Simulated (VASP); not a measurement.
# Mg3Sn2N2 (R-3m) in VASP: notebook

Mg3Sn2N2 is run at these levels: PBE; tasks: relaxation of cell and atoms.

Program: VASP 6.6.1. These are calculated values, not measurements. Logs are shortened: lines on timing, memory, paths and dates and some standing lists are left out, and cuts for length are marked.

### Step 1. The cell of the first run

Symmetry: R-3m, No. 166, trigonal system. Conventional cell: a = 5.340 Å, b = 5.340 Å, c = 13.581 Å, α = 90.00°, β = 90.00°, γ = 120.00°. Within 2.9 Å of Mg (site symmetry 2/m) lie 2 N at 2.19 Å and 4 Sn at 2.67 to 2.74 Å and 4 Mg at 2.67 Å. Sn (site symmetry -3m) has 6 Mg at 2.67 Å and 8 N at 2.98 to 3.45 Å within 3.5 Å. Within 3.6 Å of Sn (site symmetry -3m) lie 6 Mg at 2.74 Å and 6 N at 3.16 Å. Within 3.0 Å of N (site symmetry 3m) lie 3 Mg at 2.19 Å and 1 Sn at 2.98 Å.

The cell was generated, and may not be a known phase.

### Step 2. Relaxation of cell and atoms, PBE

Contents of INCAR:

```
SYSTEM = Mg3Sn2N2
ALGO = Normal ; EDIFF = 1E-7
EDIFFG = -0.08 ; ENCUT = 600
GGA = PE ; IBRION = 2
ISIF = 3 ; ISMEAR = 0
LASPH = .TRUE. ; LCHARG = .FALSE.
LREAL = .FALSE. ; LWAVE = .FALSE.
NELM = 80 ; NSW = 36
PREC = Accurate ; SIGMA = 0.2
```

Contents of KPOINTS:

```
k-points
0
G
  4 4 4
  0 0 0
```

Contents of POSCAR:

```
Mg3Sn2N2
1.0
    2.6697878700      1.5414027500      4.5270478600
   -2.6697878700      1.5414027500      4.5270478600
    0.0000000000     -3.0828054900      4.5270478600
Mg Sn N
3 2 2
Direct
    0.0000000000      0.0000000000      0.5000000000
    0.5000000000      0.0000000000      0.0000000000
    0.0000000000      0.5000000000      0.0000000000
    0.5000000000      0.5000000000      0.5000000000
    0.0000000000      0.0000000000      0.0000000000
    0.2809000000      0.2809000000      0.2809000000
    0.7191000000      0.7191000000      0.7191000000
```

Potentials or basis: VASP PAW PBE potentials, release 64 (Mg, Sn_d, N).

The run is started by

```sh
$ cat potpaw_PBE.64/Mg/POTCAR potpaw_PBE.64/Sn_d/POTCAR potpaw_PBE.64/N/POTCAR > POTCAR
$ mpirun -np 1 vasp_std > vasp.out
```

OUTCAR:

```text
SYSTEM = Mg3Sn2N2
   EDIFF = 1E-7
   EDIFFG = -0.08
   ENCUT = 600
   GGA = PE
   IBRION = 2
   ISIF = 3
   ISMEAR = 0
   LASPH = .TRUE.
   LREAL = .FALSE.
   NELM = 80
   NSW = 36
   PREC = Accurate

 ion  position               nearest neighbor table
   1  0.000  0.000  0.500-   6 2.19   7 2.19   4 2.67   4 2.67   3 2.67   2 2.67   2 2.67   3 2.67
                             5 2.74   5 2.74
   2  0.500  0.000  0.000-   6 2.19   7 2.19   3 2.67   3 2.67   1 2.67   4 2.67   1 2.67   4 2.67
                             5 2.74   5 2.74
   3  0.000  0.500  0.000-   6 2.19   7 2.19   2 2.67   2 2.67   1 2.67   1 2.67   4 2.67   4 2.67
                             5 2.74   5 2.74
   4  0.500  0.500  0.500-   1 2.67   1 2.67   2 2.67   2 2.67   3 2.67   3 2.67
   5  0.000  0.000  0.000-   1 2.74   1 2.74   3 2.74   2 2.74   3 2.74   2 2.74
   6  0.281  0.281  0.281-   2 2.19   3 2.19   1 2.19
   7  0.719  0.719  0.719-   2 2.19   3 2.19   1 2.19

  LATTYP: Found a trigonal (rhomboedric) cell.
 ALAT       =     5.4770294901
 COS(alpha) =     0.5247814895

  Lattice vectors:

 A1 = (   2.6697878700,   1.5414027500,   4.5270478600)
 A2 = (  -2.6697878700,   1.5414027500,   4.5270478600)
 A3 = (   0.0000000000,  -3.0828054900,   4.5270478600)

Analysis of symmetry for initial positions (statically):
=====================================================================
 Subroutine PRICEL returns:
 Original cell was already a primitive cell.

 Routine SETGRP: Setting up the symmetry group for a
 trigonal (rhombohedral) supercell.

 Subroutine GETGRP returns: Found 12 space group operations
 (whereof 12 operations were pure point group operations)
 out of a pool of 12 trial point group operations.

The static configuration has the point symmetry D_3d.

Analysis of symmetry for dynamics (positions and initial velocities):
=====================================================================
 Subroutine PRICEL returns:
 Original cell was already a primitive cell.

 Routine SETGRP: Setting up the symmetry group for a
 trigonal (rhombohedral) supercell.

 Subroutine GETGRP returns: Found 12 space group operations
 (whereof 12 operations were pure point group operations)
 out of a pool of 12 trial point group operations.

The dynamic configuration has the point symmetry D_3d.

 Subroutine INISYM returns: Found 12 space group operations
 (whereof 12 operations are pure point group operations),
 and found     1 'primitive' translations

----------------------------------------------------------------------------------------

                                     Primitive cell

  volume of cell :     111.7787

  direct lattice vectors                    reciprocal lattice vectors
     2.669787870  1.541402750  4.527047860     0.187280797  0.108126618  0.073631502
    -2.669787870  1.541402750  4.527047860    -0.187280797  0.108126618  0.073631502
     0.000000000 -3.082805490  4.527047860     0.000000000 -0.216253237  0.073631502

  length of vectors
     5.477029490  5.477029490  5.477029488     0.228444874  0.228444874  0.228444874

  position of ions in fractional coordinates (direct lattice)
     1.000000000  1.000000000  0.500000000
     0.500000000  1.000000000  0.000000000
     1.000000000  0.500000000  0.000000000
     0.500000000  0.500000000  0.500000000
     0.000000000  0.000000000  0.000000000
     0.280900000  0.280900000  0.280900000
     0.719100000  0.719100000  0.719100000

  ion indices of the primitive-cell ions
   primitive index   ion index
                 1           1
                 2           2
                 3           3
                 4           4
                 5           5
                 6           6
                 7           7

----------------------------------------------------------------------------------------

 KPOINTS: k-points

Automatic generation of k-mesh.
 Grid dimensions read from file:
 generate k-points for:    4    4    4

 Generating k-lattice:

[... 44 lines left out ...]
   GGA     = PE    functional components
   LHFCALC =     F    Hartree Fock is set to
   AEXX    =    0.0000 exact exchange contribution
   IVDW    =     0    specifies the selected vdW correction
   LEPSILON=     F    determine dielectric tensor
   LRPA    =     F    only Hartree local field effects (RPA)
 conjugate gradient relaxation of ions
 non-spin polarized calculation
 Gauss-broadening in eV      SIGMA  =   0.20
  energy-cutoff  :      600.00
  volume of cell :      111.78
 maximum number of plane-waves:      3756
 NGX is ok and might be reduce to    48

--------------------------------------- Ionic step        1  -------------------------------------------

 number of electron      44.0000001 magnetization

 Free energy of the ion-electron system (eV)
  ---------------------------------------------------
  ext. energy  EPLUGINS =         0.00000000
  ---------------------------------------------------
  free energy    TOTEN  =       -23.08225394 eV

  energy without entropy =      -23.01036714  energy(sigma->0) =      -23.04631054

 E-fermi :   5.8218     XC(G=0): -10.3875

 val. band max:        5.7967431102   @ k =   0.2500  -0.0000  -0.0000
 cond. band min:       5.8668645400   @ k =   0.5000   0.5000   0.2500
 fundamental gap:      0.0701214298
 Fermi energy:         5.8217918504

 k-point     1 :       0.0000    0.0000    0.0000
  band No.  band energies     occupation
      1     -15.6461      2.00000
      2     -15.6461      2.00000
      3     -15.6260      2.00000
      4     -15.6260      2.00000
      5     -15.5784      2.00000
      6     -15.5295      2.00000
[... 482 lines left out ...]
  FREE ENERGIE OF THE ION-ELECTRON SYSTEM (eV)
  ---------------------------------------------------
  free  energy   TOTEN  =       -24.4035417514 eV

  energy  without entropy=      -24.3145066983  energy(sigma->0) =      -24.35902422

 E-fermi :   4.3898     XC(G=0):  -9.3765

 val. band max:        4.3855008202   @ k =   0.5000   0.5000   0.0000
 cond. band min:       4.4006305408   @ k =   0.5000   0.2500   0.2500
 fundamental gap:      0.0151297206
 Fermi energy:         4.3898430662

 k-point     1 :       0.0000    0.0000    0.0000
  band No.  band energies     occupation
      1     -17.1703      2.00000
      2     -17.1703      2.00000
      3     -17.1327      2.00000
      4     -17.1327      2.00000
      5     -17.1215      2.00000
      6     -16.9757      2.00000
[... 366 lines left out ...]
     25       6.4439      0.00000
     26       6.6933      0.00000

[... ionic steps 4 to 16 ...]

--------------------------------------- Ionic step       17  -------------------------------------------

 number of electron      44.0000010 magnetization

------------------------ aborting loop because EDIFF is reached ----------------------------------------

  FORCE on cell =-STRESS in cart. coord.  units (eV):
  Direction    XX          YY          ZZ          XY          YZ          ZX
  --------------------------------------------------------------------------------------
  -------------------------------------------------------------------------------------
  Total        0.5347121      0.5347121     -0.1493351      0.0000000     -0.0000000     -0.0000000
  in kB        5.9464695      5.9464695     -1.6607373      0.0000000     -0.0000000     -0.0000000
  external PRESSURE =       3.4107339 kB  Pullay stress =       0.0000000 kB
[... 67 lines left out ...]
  energy  without entropy=      -25.9328165480  energy(sigma->0) =      -25.96186765

--------------------------------------- Ionic step       19  -------------------------------------------

 number of electron      44.0000010 magnetization

 Free energy of the ion-electron system (eV)
  ---------------------------------------------------
  ext. energy  EPLUGINS =         0.00000000
  ---------------------------------------------------
  free energy    TOTEN  =       -25.99468015 eV

  energy without entropy =      -25.93617991  energy(sigma->0) =      -25.96543003

 E-fermi :   3.9410     XC(G=0):  -9.1660

 val. band max:        3.8973187269   @ k =   0.5000   0.5000   0.0000
 cond. band min:       3.9571230176   @ k =   0.5000   0.2500   0.2500
 fundamental gap:      0.0598042907
 Fermi energy:         3.9409503265

 k-point     1 :       0.0000    0.0000    0.0000
  band No.  band energies     occupation
      1     -17.6527      2.00000
      2     -17.6527      2.00000
      3     -17.6140      2.00000
      4     -17.6140      2.00000
      5     -17.6005      2.00000
      6     -17.3280      2.00000
[... 400 lines left out ...]
  FREE ENERGIE OF THE ION-ELECTRON SYSTEM (eV)
  ---------------------------------------------------
  free  energy   TOTEN  =       -25.9946801509 eV

  energy  without entropy=      -25.9361799060  energy(sigma->0) =      -25.96543003

 reached required accuracy - stopping structural energy minimisation
```

Run time: 8 min. Hardware: 1 thread of Intel Xeon 6975P-C (Granite Rapids), shared host; peak memory 0.37 GiB.

What came out:

| Property | Result |
| --- | --- |
| Free energy | -25.9947 eV |
| Relaxed volume | 20.66 Å³/atom |
| Relaxed cell | a = 5.313 Å, b = 5.313 Å, c = 5.313 Å, α = 80.72°, β = 80.72°, γ = 80.72° |
| Space group after relaxing (to 0.1 Å) | R-3m (No. 166) |
| Energy gained by relaxing | 416.1 meV/atom |
| Ionic steps | 19 |
| Pressure after relaxing | 0.2 GPa |
| Largest force after relaxing | 0.066 eV/Å |
| Band gap on the k mesh | zero (bands 22 and 23 overlap by 0.65 eV) |

Forces in eV/Å, atoms in the order of the input:
```
Mg   0.000  0.000  0.000
Mg   0.000  0.000  0.000
Mg   0.000  0.000  0.000
Sn   0.000  0.000  0.000
Sn   0.000  0.000  0.000
N    0.000  0.000 -0.066
N    0.000  0.000  0.066
```

Stress tensor (GPa, compression positive):
```
 0.31  0.00  0.00
 0.00  0.31  0.00
 0.00  0.00 -0.12
```

The path:
```csv
step,energy change (eV),largest force (eV/Å),pressure (GPa),volume (Å³)
1,0.0000,0.8765,13.93,111.78
2,-1.3118,1.2568,-1.26,135.47
3,-1.3213,1.3050,-2.45,138.83
4,-1.6104,1.0265,-0.81,136.67
5,-2.0034,0.5972,3.59,131.77
6,-1.7414,1.0329,16.68,119.75
7,-2.0932,0.3275,7.10,127.85
8,-2.0426,0.3191,11.87,123.41
9,-2.1010,0.0504,9.49,125.55
10,-2.2165,0.0125,9.06,126.65
11,-2.4931,0.2330,7.78,129.78
12,-2.6600,0.8217,6.25,135.25
13,-2.6884,0.6129,6.38,134.07
14,-2.8069,0.3646,4.26,137.14
15,-2.8960,0.2265,-0.82,146.57
16,-2.9070,0.1066,0.21,144.33
17,-2.9071,0.0919,0.34,144.07
18,-2.9087,0.0858,0.30,144.21
19,-2.9124,0.0664,0.16,144.63
```

Final structure:
```cif
data_structure
_symmetry_space_group_name_H-M 'P 1'
_symmetry_Int_Tables_number 1
_cell_length_a 5.3127
_cell_length_b 5.3127
_cell_length_c 5.3127
_cell_angle_alpha 80.715
_cell_angle_beta 80.715
_cell_angle_gamma 80.715
_cell_volume 144.63
loop_
_atom_site_label
_atom_site_type_symbol
_atom_site_fract_x
_atom_site_fract_y
_atom_site_fract_z
_atom_site_occupancy
Mg1 Mg 0.00000 0.00000 0.50000 1
Mg2 Mg 0.50000 0.00000 0.00000 1
Mg3 Mg 0.00000 0.50000 0.00000 1
Sn1 Sn 0.50000 0.50000 0.50000 1
Sn2 Sn 0.00000 0.00000 0.00000 1
N1 N 0.23505 0.23505 0.23505 1
N2 N 0.76495 0.76495 0.76495 1
```

Caveat: the volume moved by over 15 % at a fixed basis, so the end points are rough; spin-orbit coupling is left out, which moves the levels of the heavy elements; the relaxation stopped at a loose force limit of 0.08 eV/Å, so its end isn't a converged minimum.

[end of part 1 of 2]

The gap in the log of VASP goes by the Fermi energy; the results here count the filled bands.